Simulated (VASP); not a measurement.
# Ta3N (P-3m1) in VASP: single point with r2SCAN

Aim: the single point of Ta3N with r2SCAN.

Everything below comes from runs of VASP 6.6.1. Logs are shortened: lines on timing, memory, paths and dates and some standing lists are left out, and cuts for length are marked.

### 1 The cell of the first run

The structure is trigonal, space group P-3m1 (No. 164). Conventional cell: a = 3.157 Å, b = 3.157 Å, c = 6.822 Å, α = 90.00°, β = 90.00°, γ = 120.00°. Ta (site symmetry -3m) has 12 Ta at 2.87 to 3.16 Å and 2 N at 3.41 Å within 3.8 Å. Ta (site symmetry 3m) has 3 N at 2.18 Å and 12 Ta at 2.87 to 3.16 Å within 3.2 Å. N (site symmetry -3m) has 6 Ta at 2.18 Å within 2.9 Å.

### 2 Single point, r2SCAN

File POSCAR:

```
Ta3N
1.0
    3.1569506103      0.0000000000      0.0000000000
   -1.5784753052      2.7339994270      0.0000000000
    0.0000000000      0.0000000000      6.8223416495
Ta N
3 1
Direct
    0.0000000000      0.0000000000      0.5000000000
    0.3333333333      0.6666666667      0.1755176138
    0.6666666667      0.3333333333      0.8244823862
    0.0000000000      0.0000000000      0.0000000000
```

File INCAR.step1:

```
SYSTEM = Ta3N
ALGO = Normal ; EDIFF = 1E-4
ENCUT = 520 ; GGA = PE
ISMEAR = 0 ; LASPH = .True.
LCHARG = .False. ; LREAL = .False.
LWAVE = .True. ; NBANDS = 27
NELM = 80 ; PREC = Accurate
SIGMA = 0.15
```

File INCAR.step2:

```
SYSTEM = Ta3N
ALGO = Normal ; EDIFF = 1E-7
ENCUT = 520 ; ISIF = 2
ISMEAR = 0 ; ISTART = 1
LASPH = .True. ; LCHARG = .False.
LMIXTAU = .True. ; LREAL = .False.
LWAVE = .False. ; METAGGA = R2SCAN
NBANDS = 27 ; NELM = 80
PREC = Accurate ; SIGMA = 0.15
```

File KPOINTS:

```
k-points
0
Gamma
  24 24 8
  0 0 0
```

Potentials or basis: VASP PAW PBE potentials, release 64 (Ta_pv, N).

Started as:

```
cat potpaw_PBE.64/Ta_pv/POTCAR potpaw_PBE.64/N/POTCAR > POTCAR
cp INCAR.step1 INCAR
mpirun -np 1 vasp_std > vasp.out
cp INCAR.step2 INCAR
mpirun -np 1 vasp_std > vasp.out
```

OUTCAR:

```text
SYSTEM = Ta3N
   EDIFF = 1E-7
   ENCUT = 520
   ISIF = 2
   ISMEAR = 0
   ISTART = 1
   LASPH = .True.
   LREAL = .False.
   METAGGA = R2SCAN
   NELM = 80
   PREC = Accurate

 ion  position               nearest neighbor table
   1  0.000  0.000  0.500-   2 2.87   3 2.87   3 2.87   2 2.87   3 2.87   2 2.87
   2  0.333  0.667  0.176-   4 2.18   4 2.18   4 2.18   1 2.87   1 2.87   1 2.87   3 3.01   3 3.01
                             3 3.01
   3  0.667  0.333  0.824-   4 2.18   4 2.18   4 2.18   1 2.87   1 2.87   1 2.87   2 3.01   2 3.01
                             2 3.01
   4  0.000  0.000  0.000-   2 2.18   3 2.18   3 2.18   2 2.18   3 2.18   2 2.18

  LATTYP: Found a hexagonal cell.
 ALAT       =     3.1569506103
 C/A-ratio  =     2.1610542868

  Lattice vectors:

 A1 = (   3.1569506103,   0.0000000000,   0.0000000000)
 A2 = (  -1.5784753052,   2.7339994270,   0.0000000000)
 A3 = (   0.0000000000,   0.0000000000,   6.8223416495)

Analysis of symmetry for initial positions (statically):
=====================================================================
 Subroutine PRICEL returns:
 Original cell was already a primitive cell.

 Routine SETGRP: Setting up the symmetry group for a
 hexagonal supercell.

 Subroutine GETGRP returns: Found 12 space group operations
 (whereof 12 operations were pure point group operations)
 out of a pool of 24 trial point group operations.

The static configuration has the point symmetry D_3d.

Analysis of symmetry for dynamics (positions and initial velocities):
=====================================================================
 Subroutine PRICEL returns:
 Original cell was already a primitive cell.

 Routine SETGRP: Setting up the symmetry group for a
 hexagonal supercell.

 Subroutine GETGRP returns: Found 12 space group operations
 (whereof 12 operations were pure point group operations)
 out of a pool of 24 trial point group operations.

The dynamic configuration has the point symmetry D_3d.

 Subroutine INISYM returns: Found 12 space group operations
 (whereof 12 operations are pure point group operations),
 and found     1 'primitive' translations

----------------------------------------------------------------------------------------

                                     Primitive cell

  volume of cell :      58.8843

  direct lattice vectors                    reciprocal lattice vectors
     3.156950610  0.000000000  0.000000000     0.316761370  0.182882262  0.000000000
    -1.578475305  2.733999427  0.000000000     0.000000000  0.365764524  0.000000000
     0.000000000  0.000000000  6.822341650     0.000000000  0.000000000  0.146577239

  length of vectors
     3.156950610  3.156950610  6.822341650     0.365764524  0.365764524  0.146577239

  position of ions in fractional coordinates (direct lattice)
     0.000000000  0.000000000  0.500000000
     0.333333333  0.666666667  0.175517614
     0.666666667  0.333333333  0.824482386
     0.000000000  0.000000000  0.000000000

  ion indices of the primitive-cell ions
   primitive index   ion index
                 1           1
                 2           2
                 3           3
                 4           4

----------------------------------------------------------------------------------------

 KPOINTS: k-points

Automatic generation of k-mesh.
 Grid dimensions read from file:
 generate k-points for:   24   24    8

 Generating k-lattice:

  Cartesian coordinates                     Fractional coordinates (reciprocal lattice)
     0.013198390  0.007620094  0.000000000     0.041666667  0.000000000  0.000000000
     0.000000000  0.015240189  0.000000000     0.000000000  0.041666667  0.000000000
     0.000000000  0.000000000  0.018322155     0.000000000  0.000000000  0.125000000

  Length of vectors
     0.015240189  0.015240189  0.018322155

  Shift w.r.t. Gamma in fractional coordinates (k-lattice)
     0.000000000  0.000000000  0.000000000

 Subroutine IBZKPT returns following result:
 ===========================================

 Found    449 irreducible k-points:

 Following reciprocal coordinates:
            Coordinates               Weight
  0.000000  0.000000  0.000000      1.000000
  0.041667  0.000000  0.000000      6.000000
  0.083333  0.000000  0.000000      6.000000
  0.125000 -0.000000  0.000000      6.000000
  0.166667 -0.000000  0.000000      6.000000
  0.208333  0.000000  0.000000      6.000000
[... 16 lines left out ...]
  0.416667  0.041667  0.000000     12.000000
  0.458333  0.041667  0.000000     12.000000
 [... further k-points ...]
   k-points           NKPTS =    449   k-points in BZ     NKDIM =    449   number of bands    NBANDS=     27
   number of dos      NEDOS =    301   number of ions     NIONS =      4
   total plane-waves  NPLWV =  31104
   dimension x,y,z NGX =    24 NGY =   24 NGZ =   54
   dimension x,y,z NGXF=    48 NGYF=   48 NGZF=  108
   ions per type =               3   1
   NGX,Y,Z   is equivalent  to a cutoff of  12.64, 12.64, 13.16 a.u.
   NGXF,Y,Z  is equivalent  to a cutoff of  25.28, 25.28, 26.32 a.u.
 SYSTEM =  Ta3N
   PREC   = accura    normal or accurate (medium, high low for compatibility)
   ISTART =      1    job   : 0-new  1-cont  2-samecut
   ICHARG =      0    charge: 1-file 2-atom 10-const
   ISPIN  =      1    spin polarized calculation?
   LNONCOLLINEAR =      F non collinear calculations
   LSORBIT =      F    spin-orbit coupling
   LASPH  =      T    aspherical Exc in radial PAW
   ENCUT  =  520.0 eV  38.22 Ry    6.18 a.u.   5.87  5.87 12.69*2*pi/ulx,y,z
   NELM   =     80;   NELMIN=  2; NELMDL=  0     # of ELM steps
   EDIFF  = 0.1E-06   stopping-criterion for ELM
   LREAL  =      F    real-space projection
   EDIFFG = 0.1E-05   stopping-criterion for IOM
   NSW    =      0    number of steps for IOM
   IBRION =     -1    ionic relax: 0-MD 1-quasi-New 2-CG
   NFREE  =      0    steps in history (QN), initial steepest desc. (CG)
   ISIF   =      2    stress and relaxation
   ISYM   =      2    0-nonsym 1-usesym 2-fastsym
   POTIM  = 0.5000    time-step for ionic-motion
   TEBEG  =    0.0;   TEEND  =   0.0 temperature during run
   PSTRESS=    0.0 pullay stress
   NELECT =      38.0000    total number of electrons
   NUPDOWN=      -1.0000    fix difference up-down
   EMIN   =  10.00;   EMAX   =-10.00  energy-range for DOS
   EFERMI =   0.00;   METHOD = LEGACY
   ISMEAR =     0;   SIGMA  =   0.15  broadening in eV -4-tet -1-fermi 0-gaus
   EFERMI_NEDOS =   21; number of points for ismear=-14 and -15
   IALGO  =     38    algorithm
   IMIX   =      4    mixing-type and parameters
     AMIX     =   0.40;   BMIX     =  1.00
     AMIX_MAG =   1.60;   BMIX_MAG =  1.00
  volume/ion in A,a.u.               =      14.72        99.34
  Fermi-wavevector in a.u.,A,eV,Ry     =   1.414717  2.673427 27.231017  2.001423
  Thomas-Fermi vector in A             =   2.536230
   LORBIT       =      0    0 simple, 1 ext, 2 COOP (PROOUT), +10 PAW based schemes
   METAGGA = R2SCAN    functional components
   LHFCALC =     F    Hartree Fock is set to
   AEXX    =    0.0000 exact exchange contribution
   IVDW    =     0    specifies the selected vdW correction
   LEPSILON=     F    determine dielectric tensor
   LRPA    =     F    only Hartree local field effects (RPA)
 non-spin polarized calculation
 Gauss-broadening in eV      SIGMA  =   0.15
  energy-cutoff  :      520.00
  volume of cell :       58.88
 maximum number of plane-waves:      1606
   NGX = 11   NGY = 11   NGZ = 25

 number of electron      37.9999991 magnetization

 Free energy of the ion-electron system (eV)
  ---------------------------------------------------
  ext. energy  EPLUGINS =         0.00000000
  ---------------------------------------------------
  free energy    TOTEN  =      -156.60196073 eV

  energy without entropy =     -156.57147396  energy(sigma->0) =     -156.58671734

 E-fermi :   6.6605     XC(G=0): -13.8622

 val. band max:        6.6595778358   @ k =   0.2500   0.0417   0.5000
 cond. band min:       6.6611523980   @ k =   0.2917   0.1250   0.3750
 fundamental gap:      0.0015745621
 Fermi energy:         6.6605253073

 k-point     1 :       0.0000    0.0000    0.0000
  band No.  band energies     occupation
      1     -29.7087      2.00000
      2     -29.3790      2.00000
      3     -29.2055      2.00000
      4     -29.2055      2.00000
      5     -29.1467      2.00000
      6     -29.1467      2.00000
[... 19 lines left out ...]
     26       9.6159      0.00000
     27      10.2180      0.00000

 k-point     2 :       0.0417    0.0000    0.0000
  band No.  band energies     occupation
      1     -29.7077      2.00000
      2     -29.3834      2.00000
      3     -29.2098      2.00000
      4     -29.2098      2.00000
      5     -29.1529      2.00000
      6     -29.1468      2.00000
[... 19 lines left out ...]
     26       9.6695      0.00000
     27      10.4258      0.00000

 k-point     3 :       0.0833    0.0000    0.0000
  band No.  band energies     occupation
      1     -29.7051      2.00000
      2     -29.3983      2.00000
      3     -29.2219      2.00000
      4     -29.2212      2.00000
      5     -29.1702      2.00000
      6     -29.1478      2.00000
[... 19 lines left out ...]
     26       9.8171      0.00000
     27      10.8016      0.00000

 k-point     4 :       0.1250   -0.0000    0.0000
  band No.  band energies     occupation
      1     -29.7018      2.00000
      2     -29.4271      2.00000
      3     -29.2397      2.00000
      4     -29.2384      2.00000
      5     -29.1926      2.00000
      6     -29.1509      2.00000
[... 19 lines left out ...]
     26      10.1260      0.00000
     27      11.0238      0.00000

 k-point     5 :       0.1667   -0.0000    0.0000
  band No.  band energies     occupation
      1     -29.6995      2.00000
      2     -29.4708      2.00000
      3     -29.2679      2.00000
      4     -29.2614      2.00000
      5     -29.2065      2.00000
      6     -29.1563      2.00000
[... 19 lines left out ...]
     26      10.5121      0.00000
     27      11.3396      0.00000

 k-point     6 :       0.2083    0.0000    0.0000
  band No.  band energies     occupation
      1     -29.7008      2.00000
      2     -29.5259      2.00000
      3     -29.3092      2.00000
      4     -29.2851      2.00000
      5     -29.2084      2.00000
      6     -29.1640      2.00000
[... 444 lines left out ...]
      1     -29.7669      2.00000
      2     -29.7203      2.00000
      3     -29.4314      2.00000
      4     -29.3668      2.00000
      5     -29.2064      2.00000
      6     -29.1872      2.00000
[... 19 lines left out ...]
     26      11.6823      0.00000
     27      12.0815      0.00000

 k-point    22 :       0.3750    0.0417    0.0000
  band No.  band energies     occupation
      1     -29.7983      2.00000
      2     -29.7565      2.00000
      3     -29.4463      2.00000
      4     -29.3843      2.00000
      5     -29.2137      2.00000
      6     -29.1829      2.00000
[... 19 lines left out ...]
     26      11.7977      0.00000
     27      12.0565      0.00000

 k-point    23 :       0.4167    0.0417    0.0000
  band No.  band energies     occupation
      1     -29.8235      2.00000
      2     -29.7814      2.00000
      3     -29.4555      2.00000
      4     -29.3963      2.00000
      5     -29.2193      2.00000
      6     -29.1793      2.00000
[... 19 lines left out ...]
     26      11.7475      0.00000
     27      12.0669      0.00000

 k-point    24 :       0.4583    0.0417    0.0000
  band No.  band energies     occupation
      1     -29.8372      2.00000
      2     -29.7944      2.00000
      3     -29.4599      2.00000
      4     -29.4025      2.00000
      5     -29.2222      2.00000
      6     -29.1773      2.00000
[... 19 lines left out ...]
     26      11.6768      0.00000
     27      11.9637      0.00000

 [... further k-points ...]

------------------------ aborting loop because EDIFF is reached ----------------------------------------

  FORCE on cell =-STRESS in cart. coord.  units (eV):
  Direction    XX          YY          ZZ          XY          YZ          ZX
  --------------------------------------------------------------------------------------
  -------------------------------------------------------------------------------------
  Total       -1.8962966     -1.8962966      6.1548804      0.0000000     -0.0000000     -0.0000000
  in kB      -51.5961363    -51.5961363    167.4674980      0.0000000     -0.0000000     -0.0000000
  external PRESSURE =      21.4250751 kB  Pullay stress =       0.0000000 kB

 VOLUME and BASIS-vectors are now :
 -----------------------------------------------------------------------------
  energy-cutoff  :      520.00
  volume of cell :       58.88
      direct lattice vectors                 reciprocal lattice vectors
     3.156950610  0.000000000  0.000000000     0.316761370  0.182882262  0.000000000
    -1.578475305  2.733999427  0.000000000     0.000000000  0.365764524  0.000000000
     0.000000000  0.000000000  6.822341650     0.000000000  0.000000000  0.146577239

 POSITION                                       TOTAL-FORCE (eV/Angst)
 -----------------------------------------------------------------------------------
      0.00000      0.00000      3.41117        -0.000000      0.000000     -0.000000
     -0.00000      1.82267      1.19744         0.000000      0.000000     -0.950962
      1.57848      0.91133      5.62490         0.000000     -0.000000      0.950962
      0.00000      0.00000      0.00000        -0.000000      0.000000     -0.000000
 -----------------------------------------------------------------------------------
    total drift:                                0.000000      0.000000      0.000000

  FREE ENERGIE OF THE ION-ELECTRON SYSTEM (eV)
  ---------------------------------------------------
  free  energy   TOTEN  =      -156.6019607254 eV

  energy  without entropy=     -156.5714739621  energy(sigma->0) =     -156.58671734
```

Wall time 63 min (1 thread of Oxide Virtual Turin-like, shared host); peak memory 0.61 GiB.

What came out:

| Item | Value |
| --- | --- |
| Free energy | -156.6020 eV |
| Pressure | 2.1 GPa |
| Largest force | 0.951 eV/Å |
| Band gap on the k mesh | zero (bands 19 and 20 overlap by 0.69 eV) |

Forces on the atoms (eV/Å):
```
Ta   0.000  0.000  0.000
Ta   0.000  0.000 -0.951
Ta   0.000  0.000  0.951
N    0.000  0.000  0.000
```

Caveat: the stress differs along the axes, from -5 to 17 GPa; the PAW data sets were made with another functional, which shifts forces and pressure a little; spin-orbit coupling is left out, which moves the levels of the heavy elements.
